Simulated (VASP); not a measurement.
# Cu (Fm-3m) in VASP: further runs, part 2 of 2

VASP 6.6.1. Earlier steps stand in the parts before.

## Step 4: Relaxation of cell and atoms, PBEsol+D3(BJ)

This run uses another cell than the first one, of 11.37 Å³/atom.

The input, INCAR:

```
SYSTEM = Cu
PREC = Accurate
ENCUT = 600
EDIFF = 1E-7
ISMEAR = 0
SIGMA = 0.1
LREAL = .FALSE.
LASPH = .TRUE.
NELM = 120
ALGO = Normal
ISIF = 3
LWAVE = .FALSE.
LCHARG = .FALSE.
GGA = PS
IVDW = 12
IBRION = 2
NSW = 100
EDIFFG = -0.002
GGA_COMPAT = .FALSE.
NELMIN = 4
```

The input, KPOINTS:

```
Automatic mesh
0
G
  20 20 20
  0 0 0
```

The input, POSCAR:

```
Cu
1.0
    0.0000000000      1.7850000000      1.7850000000
    1.7850000000      0.0000000000      1.7850000000
    1.7850000000      1.7850000000      0.0000000000
Cu
1
Direct
    0.0000000000      0.0000000000      0.0000000000
```

Potentials or basis: VASP PAW PBE potentials, release 64 (Cu).

The run is started by

```
cat potpaw_PBE.64/Cu/POTCAR > POTCAR
mpirun -np 1 vasp_std > vasp.out
```

OUTCAR:

```text
SYSTEM = Cu
   PREC = Accurate
   ENCUT = 600
   EDIFF = 1E-7
   ISMEAR = 0
   LREAL = .FALSE.
   LASPH = .TRUE.
   NELM = 120
   ISIF = 3
   GGA = PS
   IVDW = 12
   IBRION = 2
   NSW = 100
   EDIFFG = -0.002
   NELMIN = 4
 IVDW          = 12

 ion  position               nearest neighbor table
   1  0.000  0.000  0.000-

  LATTYP: Found a face centered cubic cell.
 ALAT       =     3.5700000000

  Lattice vectors:

 A1 = (   0.0000000000,   1.7850000000,   1.7850000000)
 A2 = (   1.7850000000,   0.0000000000,   1.7850000000)
 A3 = (   1.7850000000,   1.7850000000,   0.0000000000)

Analysis of symmetry for initial positions (statically):
=====================================================================
 Subroutine PRICEL returns:
 Original cell was already a primitive cell.

 Routine SETGRP: Setting up the symmetry group for a
 face centered cubic supercell.

 Subroutine GETGRP returns: Found 48 space group operations
 (whereof 48 operations were pure point group operations)
 out of a pool of 48 trial point group operations.

The static configuration has the point symmetry O_h .

Analysis of symmetry for dynamics (positions and initial velocities):
=====================================================================
 Subroutine PRICEL returns:
 Original cell was already a primitive cell.

 Routine SETGRP: Setting up the symmetry group for a
 face centered cubic supercell.

 Subroutine GETGRP returns: Found 48 space group operations
 (whereof 48 operations were pure point group operations)
 out of a pool of 48 trial point group operations.

The dynamic configuration has the point symmetry O_h .

 Subroutine INISYM returns: Found 48 space group operations
 (whereof 48 operations are pure point group operations),
 and found     1 'primitive' translations

----------------------------------------------------------------------------------------

                                     Primitive cell

  volume of cell :      11.3748

  direct lattice vectors                    reciprocal lattice vectors
     0.000000000  1.785000000  1.785000000    -0.280112045  0.280112045  0.280112045
     1.785000000  0.000000000  1.785000000     0.280112045 -0.280112045  0.280112045
     1.785000000  1.785000000  0.000000000     0.280112045  0.280112045 -0.280112045

  length of vectors
     2.524371209  2.524371209  2.524371209     0.485168293  0.485168293  0.485168293

  position of ions in fractional coordinates (direct lattice)
     0.000000000  0.000000000  0.000000000

  ion indices of the primitive-cell ions
   primitive index   ion index
                 1           1

----------------------------------------------------------------------------------------

 KPOINTS: Automatic mesh

Automatic generation of k-mesh.
 Grid dimensions read from file:
 generate k-points for:   20   20   20

 Generating k-lattice:

  Cartesian coordinates                     Fractional coordinates (reciprocal lattice)
    -0.014005602  0.014005602  0.014005602     0.050000000  0.000000000  0.000000000
     0.014005602 -0.014005602  0.014005602     0.000000000  0.050000000  0.000000000
     0.014005602  0.014005602 -0.014005602     0.000000000  0.000000000  0.050000000

  Length of vectors
     0.024258415  0.024258415  0.024258415

  Shift w.r.t. Gamma in fractional coordinates (k-lattice)
     0.000000000  0.000000000  0.000000000

 Subroutine IBZKPT returns following result:
 ===========================================

 Found    256 irreducible k-points:

 Following reciprocal coordinates:
            Coordinates               Weight
  0.000000  0.000000  0.000000      1.000000
  0.050000  0.000000  0.000000      8.000000
  0.100000  0.000000  0.000000      8.000000
  0.150000  0.000000  0.000000      8.000000
  0.200000  0.000000  0.000000      8.000000
  0.250000  0.000000  0.000000      8.000000
[... 16 lines left out ...]
 -0.400000  0.050000  0.000000     24.000000
 -0.350000  0.050000  0.000000     24.000000
 [... further k-points ...]
   k-points           NKPTS =    256   k-points in BZ     NKDIM =    256   number of bands    NBANDS=      9
   number of dos      NEDOS =    301   number of ions     NIONS =      1
   total plane-waves  NPLWV =   8000
   dimension x,y,z NGX =    20 NGY =   20 NGZ =   20
   dimension x,y,z NGXF=    40 NGYF=   40 NGZF=   40
   ions per type =               1
   NGX,Y,Z   is equivalent  to a cutoff of  13.17, 13.17, 13.17 a.u.
   NGXF,Y,Z  is equivalent  to a cutoff of  26.34, 26.34, 26.34 a.u.
 SYSTEM =  Cu
   PREC   = accura    normal or accurate (medium, high low for compatibility)
   ISTART =      0    job   : 0-new  1-cont  2-samecut
   ICHARG =      2    charge: 1-file 2-atom 10-const
   ISPIN  =      1    spin polarized calculation?
   LNONCOLLINEAR =      F non collinear calculations
   LSORBIT =      F    spin-orbit coupling
   LASPH  =      T    aspherical Exc in radial PAW
   ENCUT  =  600.0 eV  44.10 Ry    6.64 a.u.   5.04  5.04  5.04*2*pi/ulx,y,z
   NELM   =    120;   NELMIN=  4; NELMDL= -5     # of ELM steps
   EDIFF  = 0.1E-06   stopping-criterion for ELM
   LREAL  =      F    real-space projection
   EDIFFG = -.2E-02   stopping-criterion for IOM
   NSW    =    100    number of steps for IOM
   IBRION =      2    ionic relax: 0-MD 1-quasi-New 2-CG
   NFREE  =      1    steps in history (QN), initial steepest desc. (CG)
   ISIF   =      3    stress and relaxation
   ISYM   =      2    0-nonsym 1-usesym 2-fastsym
   POTIM  = 0.5000    time-step for ionic-motion
   TEBEG  =    0.0;   TEEND  =   0.0 temperature during run
   PSTRESS=    0.0 pullay stress
   NELECT =      11.0000    total number of electrons
   NUPDOWN=      -1.0000    fix difference up-down
   EMIN   =  10.00;   EMAX   =-10.00  energy-range for DOS
   EFERMI =   0.00;   METHOD = LEGACY
   ISMEAR =     0;   SIGMA  =   0.10  broadening in eV -4-tet -1-fermi 0-gaus
   EFERMI_NEDOS =   21; number of points for ismear=-14 and -15
   IALGO  =     38    algorithm
   IMIX   =      4    mixing-type and parameters
     AMIX     =   0.40;   BMIX     =  1.00
     AMIX_MAG =   1.60;   BMIX_MAG =  1.00
  volume/ion in A,a.u.               =      11.37        76.76
  Fermi-wavevector in a.u.,A,eV,Ry     =   1.618915  3.059307 35.659337  2.620887
  Thomas-Fermi vector in A             =   2.713101
   LORBIT       =      0    0 simple, 1 ext, 2 COOP (PROOUT), +10 PAW based schemes
   GGA     = PS    functional components
   LHFCALC =     F    Hartree Fock is set to
   AEXX    =    0.0000 exact exchange contribution
   IVDW    =    12    specifies the selected vdW correction
   LEPSILON=     F    determine dielectric tensor
   LRPA    =     F    only Hartree local field effects (RPA)
 conjugate gradient relaxation of ions
 non-spin polarized calculation
 Gauss-broadening in eV      SIGMA  =   0.10
  energy-cutoff  :      600.00
  volume of cell :       11.37
 maximum number of plane-waves:       392
   NGX =  9   NGY =  9   NGZ =  9

--------------------------------------- Ionic step        1  -------------------------------------------

 number of electron      11.0000013 magnetization

 Free energy of the ion-electron system (eV)
  ---------------------------------------------------
  ext. energy  EPLUGINS =         0.00000000
  ---------------------------------------------------
  free energy    TOTEN  =        -4.31017013 eV

  energy without entropy =       -4.30887739  energy(sigma->0) =       -4.30952376

------------------------ aborting loop because EDIFF is reached ----------------------------------------

 Edisp (eV)   -0.54439

 E8    (eV) :    -0.3552
[... 69 lines left out ...]
--------------------------------------- Ionic step        3  -------------------------------------------

 number of electron      10.9999996 magnetization

 Free energy of the ion-electron system (eV)
  ---------------------------------------------------
  ext. energy  EPLUGINS =         0.00000000
  ---------------------------------------------------
  free energy    TOTEN  =        -4.29730934 eV

  energy without entropy =       -4.29603803  energy(sigma->0) =       -4.29667368

 E-fermi :   8.4628     XC(G=0): -13.4075

 val. band max:        8.4548830221   @ k =  -0.4500   0.1000   0.0000
 cond. band min:       8.4799152109   @ k =   0.5000   0.2500   0.1000
 fundamental gap:      0.0250321887
 Fermi energy:         8.4628243405

 k-point     1 :       0.0000    0.0000    0.0000
  band No.  band energies     occupation
      1      -1.5633      2.00000
      2       5.1912      2.00000
      3       5.1912      2.00000
      4       5.1912      2.00000
      5       6.1394      2.00000
      6       6.1394      2.00000
      7      31.7422      0.00000
      8      35.0230      0.00000
      9      35.0230      0.00000
[... 265 lines left out ...]
 k-point    24 :      -0.3500    0.0500    0.0000
  band No.  band energies     occupation
      1       2.4314      2.00000
      2       5.2208      2.00000
      3       5.2673      2.00000
      4       5.3629      2.00000
      5       6.4943      2.00000
      6       6.8046      2.00000
      7      16.2623      0.00000
      8      29.2084      0.00000
      9      31.6033      0.00000

 [... further k-points ...]

------------------------ aborting loop because EDIFF is reached ----------------------------------------

 Edisp (eV)   -0.57065

 E8    (eV) :    -0.3723
[... 24 lines left out ...]
  FREE ENERGIE OF THE ION-ELECTRON SYSTEM (eV)
  ---------------------------------------------------
  free  energy   TOTEN  =        -4.8679582844 eV

  energy  without entropy=       -4.8666869751  energy(sigma->0) =       -4.86732263

 reached required accuracy - stopping structural energy minimisation
```

It took 56 s on 1 thread of Intel Xeon 8481C, shared host; peak memory 0.17 GiB.

Results:

* Free energy: -4.8680 eV
* Relaxed volume: 10.86 Å³/atom
* Relaxed cell: a = 2.485 Å, b = 2.485 Å, c = 2.485 Å, α = 60.00°, β = 60.00°, γ = 60.00°
* Space group after relaxing (to 0.1 Å): Fm-3m (No. 225)
* Energy gained by relaxing: 13.4 meV/atom
* Ionic steps: 3
* Pressure after relaxing: 0.0 GPa
* Band gap on the k mesh: zero (an odd number of electrons rules out a gap without spin polarisation)
* Dispersion energy per atom: -0.571 eV

The path:
```
step  energy change (eV)  largest force (eV/Å)  pressure (GPa)  volume (Å³)
   1              0.0000                0.0000           -7.85        11.37
   2             -0.0054                0.0000            7.15        10.48
   3             -0.0134                0.0000           -0.03        10.86
```

Final structure:
```
Cu
1.0
     0.00000    1.75741    1.75741
     1.75741    0.00000    1.75741
     1.75741    1.75741    0.00000
Cu
1
Direct
  0.00000 0.00000 0.00000
```

Caveat: the PAW data sets were made with another functional, which shifts forces and pressure a little.

## Step 5: Overview

```csv
task,cell,k mesh,gap on the mesh (eV),pressure (GPa)
single point,"a = 2.482 Å, angles 60.0°, 1 atom",20 × 20 × 20,none,0.8
single point,"a = 2.524 Å, angles 60.0°, 1 atom",8 × 8 × 8,none,-6.9
relaxation of cell and atoms,"relaxed from a = 2.524 Å, angles 60.0°, 1 atom",20 × 20 × 20,none,0.0
```

Alike in all rows: level PBEsol+D3(BJ); potentials or basis VASP PAW PBE potentials, release 64 (Cu); no spin polarisation; cutoff (eV) 600; smearing gaussian 0.1 eV.

Caveats: some runs use coarse meshes; the PAW data sets were made with another functional, which shifts forces and pressure a little.

Absolute energies hang on the potentials; compare differences alone.

The gap in the log of VASP goes by the Fermi energy; the results here count the filled bands.